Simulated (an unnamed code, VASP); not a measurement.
**One calculation of PtS2, two programs**

```
CELL_PARAMETERS angstrom
3.57133 0.00000 0.00000
-1.78566 3.09286 0.00000
0.00000 0.00000 4.76828
ATOMIC_POSITIONS crystal
Pt 0.00000 0.00000 0.00000
S 0.33333 0.66667 0.25095
S 0.66667 0.33333 0.74905
```

Alike in both runs: task single point; functional PBEsol; k mesh 12 × 12 × 8; occupations gaussian, width 0.02 eV; non-collinear spin, spin-orbit coupling.

```csv
,VASP,unnamed code
version,VASP 6.6.1,unnamed code
potentials or method,"VASP PAW PBE potentials, release 64 (Pt, S)","plane waves, PAW"
plane-wave cutoff (eV),520,420
valence electrons in the cell,22,30
```

```csv
,VASP,unnamed code,unnamed code less VASP
pressure (GPa),0.0,0.1,+0.12
"traceless stress, the component that is largest in VASP (GPa)",0.29,0.18,-0.107
rms of the force components (eV/Å),0.004,0.008,+0.0040
```

VASP's potentials were made for PBE, not for PBEsol. Atom by atom the forces differ by 0.004 eV/Å (rms over components). VASP's potentials hold 22 valence electrons a cell and the unnamed code's 30, so a difference there can come from the potentials and not from the codes.

Cost of the runs:

|  | VASP | unnamed code |
| --- | --- | --- |
| wall time | not given | 18 s |
| run on | 1 core | 2 threads |
| processor | Intel Xeon 6975P-C (Granite Rapids) | Arm Neoverse V1 |
| launch command | `mpirun -np 1 vasp_ncl > vasp.out` | `dft run input.yaml --threads 2 --pin off --max-ram 5632MiB --backend cpu --events-out ev --progress --plain --runs-dir out` |

Each time is that of a single run on a shared host, so it is rough. A time includes anything else that the run computed. The unnamed code was a development build.
